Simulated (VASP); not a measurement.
# ScOF in VASP: notebook

The runs below take ScOF through single point, with LDA.

All numbers are computed with VASP 6.6.1; they aren't measurements. Logs are shortened: lines on timing, memory, paths and dates and some standing lists are left out, and cuts for length are marked.

## 1. The cell of the first run

It takes space group Pm (No. 6, monoclinic). Conventional cell: a = 3.628 Å, b = 3.628 Å, c = 5.172 Å, α = 90.00°, β = 90.00°, γ = 90.00°. Sc (site symmetry m) has 4 O at 2.10 Å and 4 F at 2.37 Å within 2.8 Å. Sc (site symmetry m) has 4 O at 2.10 Å and 4 F at 2.29 to 2.45 Å within 2.8 Å. O (site symmetry m) has 4 Sc at 2.10 Å and 4 O at 2.57 Å and 2 F at 2.59 Å within 2.8 Å. O (site symmetry m) has 4 Sc at 2.10 Å and 4 O at 2.57 Å and 2 F at 2.59 Å within 2.8 Å. Within 3.1 Å of F (site symmetry m) lie 4 Sc at 2.37 Å and 4 F at 2.49 to 2.64 Å and 2 O at 2.59 Å. F (site symmetry m) has 4 Sc at 2.29 to 2.45 Å and 4 F at 2.49 to 2.64 Å and 2 O at 2.59 Å within 3.0 Å.

## 2. Single point, LDA

INCAR reads:

```
PREC     = Accurate       # precision mode
ENCUT    = 600            # plane-wave cutoff, eV
EDIFF    = 1E-6           # SCF threshold, eV
ISMEAR   = 0              # smearing method
SIGMA    = 0.01           # smearing width, eV
LREAL    = False          # projectors in reciprocal space
LASPH    = True           # aspherical terms in the spheres
NELM     = 120            # most SCF steps
ALGO     = Normal         # electronic algorithm
ISIF     = 2              # what is computed and relaxed
LWAVE    = False          # write WAVECAR
LCHARG   = False          # write CHGCAR
NBANDS   = 33             # bands
GGA_COMPAT= False
```

KPOINTS reads:

```
regular mesh
0
Gamma
  4 4 3
```

POSCAR reads:

```
ScOF
1.0
    3.6275200000      0.0000000000      0.0000000000
    0.0000000000      3.6275200000      0.0000000000
    0.0000000000      0.0000000000      5.1721960000
Sc O F
2 2 2
Direct
    0.5000000000      0.0000000000      0.7058540000
    0.0000000000      0.5000000000      0.2941460000
    0.0000000000      0.0000000000      0.5000000000
    0.5000000000      0.5000000000      0.5000000000
    0.5000000000      0.5000000000      0.0000000000
    0.0000000000      0.0300000000      0.0000000000
```

Potentials or basis: VASP PAW LDA potentials, release 64 (Sc_sv, O, F).

The run is started by

```console
$ cat potpaw_LDA.64/Sc_sv/POTCAR potpaw_LDA.64/O/POTCAR potpaw_LDA.64/F/POTCAR > POTCAR
$ mpirun -np 1 vasp_std > vasp.out
```

OUTCAR:

```text
PREC = Accurate
   ENCUT = 600
   EDIFF = 1E-6
   ISMEAR = 0
   LREAL = False
   LASPH = True
   NELM = 120
   ISIF = 2

 ion  position               nearest neighbor table
   1  0.500  0.000  0.706-   3 2.10   4 2.10   4 2.10   3 2.10   5 2.37   5 2.37   6 2.37   6 2.37
                             2 3.33   2 3.33   2 3.33   2 3.33
   2  0.000  0.500  0.294-   3 2.10   4 2.10   3 2.10   4 2.10   6 2.29   5 2.37   5 2.37   6 2.45
                             1 3.33   1 3.33   1 3.33   1 3.33
   3  0.000  0.000  0.500-   1 2.10   2 2.10   2 2.10   1 2.10
   4  0.500  0.500  0.500-   1 2.10   2 2.10   1 2.10   2 2.10
   5  0.500  0.500  0.000-   1 2.37   2 2.37   1 2.37   2 2.37
   6  0.000  0.030  0.000-   2 2.29   1 2.37   1 2.37   2 2.45

  LATTYP: Found a simple tetragonal cell.
 ALAT       =     3.6275200000
 C/A-ratio  =     1.4258214979

  Lattice vectors:

 A1 = (   3.6275200000,   0.0000000000,   0.0000000000)
 A2 = (   0.0000000000,   3.6275200000,   0.0000000000)
 A3 = (   0.0000000000,   0.0000000000,   5.1721960000)

Analysis of symmetry for initial positions (statically):
=====================================================================
 Subroutine PRICEL returns:
 Original cell was already a primitive cell.

 Routine SETGRP: Setting up the symmetry group for a
 simple tetragonal supercell.

 Subroutine GETGRP returns: Found  2 space group operations
 (whereof  2 operations were pure point group operations)
 out of a pool of 16 trial point group operations.

The static configuration has the point symmetry C_1h.

Analysis of symmetry for dynamics (positions and initial velocities):
=====================================================================
 Subroutine PRICEL returns:
 Original cell was already a primitive cell.

 Routine SETGRP: Setting up the symmetry group for a
 simple tetragonal supercell.

 Subroutine GETGRP returns: Found  2 space group operations
 (whereof  2 operations were pure point group operations)
 out of a pool of 16 trial point group operations.

The dynamic configuration has the point symmetry C_1h.

 Subroutine INISYM returns: Found  2 space group operations
 (whereof  2 operations are pure point group operations),
 and found     1 'primitive' translations

----------------------------------------------------------------------------------------

                                     Primitive cell

  volume of cell :      68.0604

  direct lattice vectors                    reciprocal lattice vectors
     3.627520000  0.000000000  0.000000000     0.275670430  0.000000000  0.000000000
     0.000000000  3.627520000  0.000000000     0.000000000  0.275670430  0.000000000
     0.000000000  0.000000000  5.172196000     0.000000000  0.000000000  0.193341474

  length of vectors
     3.627520000  3.627520000  5.172196000     0.275670430  0.275670430  0.193341474

  position of ions in fractional coordinates (direct lattice)
     0.500000000  0.000000000  0.705854000
     0.000000000  0.500000000  0.294146000
     0.000000000  0.000000000  0.500000000
     0.500000000  0.500000000  0.500000000
     0.500000000  0.500000000  0.000000000
     0.000000000  0.030000000  0.000000000

  ion indices of the primitive-cell ions
   primitive index   ion index
                 1           1
                 2           2
                 3           3
                 4           4
                 5           5
                 6           6

----------------------------------------------------------------------------------------

 KPOINTS: regular mesh

Automatic generation of k-mesh.
 Grid dimensions read from file:
 generate k-points for:    4    4    3

 Generating k-lattice:

  Cartesian coordinates                     Fractional coordinates (reciprocal lattice)
     0.068917608  0.000000000  0.000000000     0.250000000  0.000000000  0.000000000
     0.000000000  0.068917608  0.000000000     0.000000000  0.250000000  0.000000000
     0.000000000  0.000000000  0.064447158     0.000000000  0.000000000  0.333333333

  Length of vectors
     0.068917608  0.068917608  0.064447158

  Shift w.r.t. Gamma in fractional coordinates (k-lattice)
     0.000000000  0.000000000  0.000000000

 Subroutine IBZKPT returns following result:
 ===========================================

 Found     21 irreducible k-points:

 Following reciprocal coordinates:
            Coordinates               Weight
  0.000000  0.000000  0.000000      1.000000
  0.250000  0.000000  0.000000      2.000000
  0.000000  0.250000  0.000000      2.000000
  0.500000  0.000000  0.000000      1.000000
  0.000000  0.500000  0.000000      1.000000
  0.250000  0.250000  0.000000      4.000000
[... 13 lines left out ...]
  0.500000 -0.250000  0.333333      2.000000
  0.500000  0.500000  0.333333      2.000000
   k-points           NKPTS =     21   k-points in BZ     NKDIM =     21   number of bands    NBANDS=     33
   number of dos      NEDOS =    301   number of ions     NIONS =      6
   total plane-waves  NPLWV =  37800
   dimension x,y,z NGX =    30 NGY =   30 NGZ =   42
   dimension x,y,z NGXF=    60 NGYF=   60 NGZF=   84
   ions per type =               2   2   2
   NGX,Y,Z   is equivalent  to a cutoff of  13.75, 13.75, 13.50 a.u.
   NGXF,Y,Z  is equivalent  to a cutoff of  27.50, 27.50, 27.00 a.u.
 SYSTEM =  unknown system
   PREC   = accura    normal or accurate (medium, high low for compatibility)
   ISTART =      0    job   : 0-new  1-cont  2-samecut
   ICHARG =      2    charge: 1-file 2-atom 10-const
   ISPIN  =      1    spin polarized calculation?
   LNONCOLLINEAR =      F non collinear calculations
   LSORBIT =      F    spin-orbit coupling
   LASPH  =      T    aspherical Exc in radial PAW
   ENCUT  =  600.0 eV  44.10 Ry    6.64 a.u.   7.25  7.25 10.33*2*pi/ulx,y,z
   NELM   =    120;   NELMIN=  2; NELMDL= -5     # of ELM steps
   EDIFF  = 0.1E-05   stopping-criterion for ELM
   LREAL  =      F    real-space projection
   EDIFFG = 0.1E-04   stopping-criterion for IOM
   NSW    =      0    number of steps for IOM
   IBRION =     -1    ionic relax: 0-MD 1-quasi-New 2-CG
   NFREE  =      0    steps in history (QN), initial steepest desc. (CG)
   ISIF   =      2    stress and relaxation
   ISYM   =      2    0-nonsym 1-usesym 2-fastsym
   POTIM  = 0.5000    time-step for ionic-motion
   TEBEG  =    0.0;   TEEND  =   0.0 temperature during run
   PSTRESS=    0.0 pullay stress
   NELECT =      48.0000    total number of electrons
   NUPDOWN=      -1.0000    fix difference up-down
   EMIN   =  10.00;   EMAX   =-10.00  energy-range for DOS
   EFERMI =   0.00;   METHOD = LEGACY
   ISMEAR =     0;   SIGMA  =   0.01  broadening in eV -4-tet -1-fermi 0-gaus
   EFERMI_NEDOS =   21; number of points for ismear=-14 and -15
   IALGO  =     38    algorithm
   IMIX   =      4    mixing-type and parameters
     AMIX     =   0.40;   BMIX     =  1.00
     AMIX_MAG =   1.60;   BMIX_MAG =  1.00
  volume/ion in A,a.u.               =      11.34        76.55
  Fermi-wavevector in a.u.,A,eV,Ry     =   1.457215  2.753738 28.891649  2.123476
  Thomas-Fermi vector in A             =   2.574043
   LORBIT       =      0    0 simple, 1 ext, 2 COOP (PROOUT), +10 PAW based schemes
   GGA     = CA    functional components
   LHFCALC =     F    Hartree Fock is set to
   AEXX    =    0.0000 exact exchange contribution
   IVDW    =     0    specifies the selected vdW correction
   LEPSILON=     F    determine dielectric tensor
   LRPA    =     F    only Hartree local field effects (RPA)
 non-spin polarized calculation
 Gauss-broadening in eV      SIGMA  =   0.01
  energy-cutoff  :      600.00
  volume of cell :       68.06
 maximum number of plane-waves:      2300
 NGX is ok and might be reduce to    30
   NGX = 15   NGY = 15   NGZ = 21

 number of electron      47.9999963 magnetization

 Free energy of the ion-electron system (eV)
  ---------------------------------------------------
  ext. energy  EPLUGINS =         0.00000000
  ---------------------------------------------------
  free energy    TOTEN  =       -52.22038888 eV

  energy without entropy =      -52.22038888  energy(sigma->0) =      -52.22038888

 E-fermi :   2.0648     XC(G=0): -11.4781

 val. band max:        2.0155609192   @ k =   0.2500   0.2500   0.3333
 cond. band min:       6.2634984723   @ k =   0.0000   0.0000   0.0000
 fundamental gap:      4.2479375532
 Fermi energy:         2.0648427927

 k-point     1 :       0.0000    0.0000    0.0000
  band No.  band energies     occupation
      1     -44.9771      2.00000
      2     -44.9244      2.00000
      3     -24.2882      2.00000
      4     -23.9361      2.00000
      5     -23.9344      2.00000
      6     -23.8620      2.00000
[... 25 lines left out ...]
     32       8.5963      0.00000
     33       9.4171      0.00000

 k-point     2 :       0.2500    0.0000    0.0000
  band No.  band energies     occupation
      1     -44.9655      2.00000
      2     -44.9273      2.00000
      3     -24.2172      2.00000
      4     -24.0511      2.00000
      5     -23.9313      2.00000
      6     -23.9122      2.00000
[... 25 lines left out ...]
     32       8.7571      0.00000
     33       9.0832      0.00000

 k-point     3 :       0.0000    0.2500    0.0000
  band No.  band energies     occupation
      1     -44.9655      2.00000
      2     -44.9273      2.00000
      3     -24.2174      2.00000
      4     -24.0527      2.00000
      5     -23.9311      2.00000
      6     -23.9121      2.00000
[... 25 lines left out ...]
     32       8.7179      0.00000
     33       9.1154      0.00000

 k-point     4 :       0.5000    0.0000    0.0000
  band No.  band energies     occupation
      1     -44.9481      2.00000
      2     -44.9361      2.00000
      3     -24.1608      2.00000
      4     -24.1564      2.00000
      5     -23.9620      2.00000
      6     -23.9605      2.00000
[... 25 lines left out ...]
     32       8.7253      0.00000
     33       9.0648      0.00000

 k-point     5 :       0.0000    0.5000    0.0000
  band No.  band energies     occupation
      1     -44.9481      2.00000
      2     -44.9361      2.00000
      3     -24.1627      2.00000
      4     -24.1565      2.00000
      5     -23.9713      2.00000
      6     -23.9518      2.00000
[... 496 lines left out ...]
 k-point    19 :      -0.2500    0.5000    0.3333
  band No.  band energies     occupation
      1     -44.9438      2.00000
      2     -44.9317      2.00000
      3     -24.2046      2.00000
      4     -24.1992      2.00000
      5     -23.9848      2.00000
      6     -23.9691      2.00000
[... 25 lines left out ...]
     32       8.3522      0.00000
     33       9.0860      0.00000

 k-point    20 :       0.5000   -0.2500    0.3333
  band No.  band energies     occupation
      1     -44.9438      2.00000
      2     -44.9317      2.00000
      3     -24.1989      2.00000
      4     -24.1963      2.00000
      5     -23.9798      2.00000
      6     -23.9766      2.00000
[... 25 lines left out ...]
     32       8.3268      0.00000
     33       9.0873      0.00000

 k-point    21 :       0.5000    0.5000    0.3333
  band No.  band energies     occupation
      1     -44.9394      2.00000
      2     -44.9274      2.00000
      3     -24.2240      2.00000
      4     -24.2218      2.00000
      5     -23.9649      2.00000
      6     -23.9612      2.00000
[... 25 lines left out ...]
     32       7.9420      0.00000
     33       9.0352      0.00000

------------------------ aborting loop because EDIFF is reached ----------------------------------------

  FORCE on cell =-STRESS in cart. coord.  units (eV):
  Direction    XX          YY          ZZ          XY          YZ          ZX
  --------------------------------------------------------------------------------------
  -------------------------------------------------------------------------------------
  Total       -4.7234159     -4.7398100     -4.7047938      0.0000000     -0.0441134      0.0000000
  in kB     -111.1916468   -111.5775734   -110.7532730      0.0000000     -1.0384532      0.0000000
  external PRESSURE =    -111.1741644 kB  Pullay stress =       0.0000000 kB

 VOLUME and BASIS-vectors are now :
 -----------------------------------------------------------------------------
  energy-cutoff  :      600.00
  volume of cell :       68.06
      direct lattice vectors                 reciprocal lattice vectors
     3.627520000  0.000000000  0.000000000     0.275670430  0.000000000  0.000000000
     0.000000000  3.627520000  0.000000000     0.000000000  0.275670430  0.000000000
     0.000000000  0.000000000  5.172196000     0.000000000  0.000000000  0.193341474

 POSITION                                       TOTAL-FORCE (eV/Angst)
 -----------------------------------------------------------------------------------
      1.81376      0.00000      3.65082         0.000000      0.084329     -0.131894
      0.00000      1.81376      1.52138         0.000000     -0.121041      0.153057
      0.00000      0.00000      2.58610         0.000000      0.000036      0.007194
      1.81376      1.81376      2.58610         0.000000      0.010645      0.003558
      1.81376      1.81376      0.00000         0.000000      0.401846      0.001660
      0.00000      0.10883      0.00000         0.000000     -0.375816     -0.033575
 -----------------------------------------------------------------------------------
    total drift:                                0.000000     -0.000761     -0.000030

  FREE ENERGIE OF THE ION-ELECTRON SYSTEM (eV)
  ---------------------------------------------------
  free  energy   TOTEN  =       -52.2203888801 eV

  energy  without entropy=      -52.2203888801  energy(sigma->0) =      -52.22038888
```

It took 2.1 min on 1 thread of Intel Xeon 8481C, shared host; peak memory 0.19 GiB.

What came out:

```yaml
Free_energy: -52.2204 eV
Pressure: -11.1 GPa
Largest_force: 0.402 eV/Å
Band_gap_on_the_k_mesh: 4.25 eV (least direct gap 4.46 eV)
```

Forces in eV/Å, atoms in the order of the input:
```
Sc   0.000  0.084 -0.132
Sc   0.000 -0.121  0.153
O    0.000  0.000  0.007
O    0.000  0.011  0.004
F    0.000  0.402  0.002
F    0.000 -0.376 -0.034
```

Levels at points of the mesh, in eV from the valence-band top:
```
           k point  band 20  band 21  band 22  band 23  band 24  band 25  band 26  band 27  band 28  band 29
(0.00, 0.00, 0.00)    -2.16    -1.34    -0.63    -0.22    -0.21     4.25     4.55     5.02     5.28     5.93
(0.50, 0.00, 0.00)    -2.16    -1.85    -1.85    -0.67    -0.66     4.54     4.54     5.07     5.07     5.69
(0.00, 0.50, 0.00)    -2.16    -1.86    -1.85    -0.68    -0.66     4.54     4.56     5.03     5.09     5.67
(0.50, 0.50, 0.00)    -1.95    -0.62    -0.61    -0.21    -0.21     4.39     4.40     5.19     5.21     5.32
```

Caveat: the k points lie up to 0.43 Å⁻¹ apart. A k mesh can miss the band edges.

## 3. Single point, LDA

INCAR reads:

```
SYSTEM = ScOF
  PREC = Accurate
  ENCUT = 600
  EDIFF = 1E-6
  ISMEAR = 0
  SIGMA = 0.01
  LREAL = .False.
  LASPH = .True.
  NELM = 120
  ALGO = Normal
  ISIF = 2
  LWAVE = .False.
  LCHARG = .False.
  NBANDS = 33
  GGA_COMPAT = .False.
```

KPOINTS reads:

```
regular mesh
0
Gamma
  4 4 3
  0 0 0
```

Changes to POSCAR since step 2:

```diff
@@ -13,2 +13,2 @@
     0.5000000000      0.5000000000      0.0000000000
-    0.0000000000      0.0300000000      0.0000000000
+    0.0000000000      0.0000000000      0.0000000000
```

Potentials or basis: VASP PAW LDA potentials, release 64 (Sc_sv, O, F).

The run is started by

```console
$ cat potpaw_LDA.64/Sc_sv/POTCAR potpaw_LDA.64/O/POTCAR potpaw_LDA.64/F/POTCAR > POTCAR
$ mpirun -np 1 vasp_std > vasp.out
```

Run time: 27 s. Hardware: 1 thread of Intel Xeon 8481C, shared host; peak memory 0.17 GiB.

The run converged. Its results:

- Free energy: -52.2406 eV
- Pressure: -11.3 GPa
- Largest force: 0.123 eV/Å
- Band gap on the k mesh: 4.24 eV (least direct gap 4.46 eV)

Forces in eV/Å, atoms in the order of the input:
```
Sc   0.000  0.000 -0.123
Sc   0.000  0.000  0.123
O    0.000  0.000  0.000
O    0.000  0.000  0.000
F    0.000  0.000  0.000
F    0.000  0.000  0.000
```

Stress tensor (GPa, compression positive):
```
-11.40   0.00   0.00
  0.00 -11.40   0.00
  0.00   0.00 -11.13
```

Levels at points of the mesh, in eV from the valence-band top:
```csv
k point,band 22,band 23,band 24,band 25,band 26,band 27
"(0.00, 0.00, 0.00)",-0.61,-0.22,-0.22,4.24,4.55,5.02
"(0.50, 0.00, 0.00)",-1.85,-0.66,-0.66,4.54,4.54,5.06
"(0.50, 0.50, 0.00)",-0.60,-0.20,-0.20,4.40,4.40,5.20
```

Caveat: the k points lie up to 0.43 Å⁻¹ apart. A k mesh can miss the band edges.
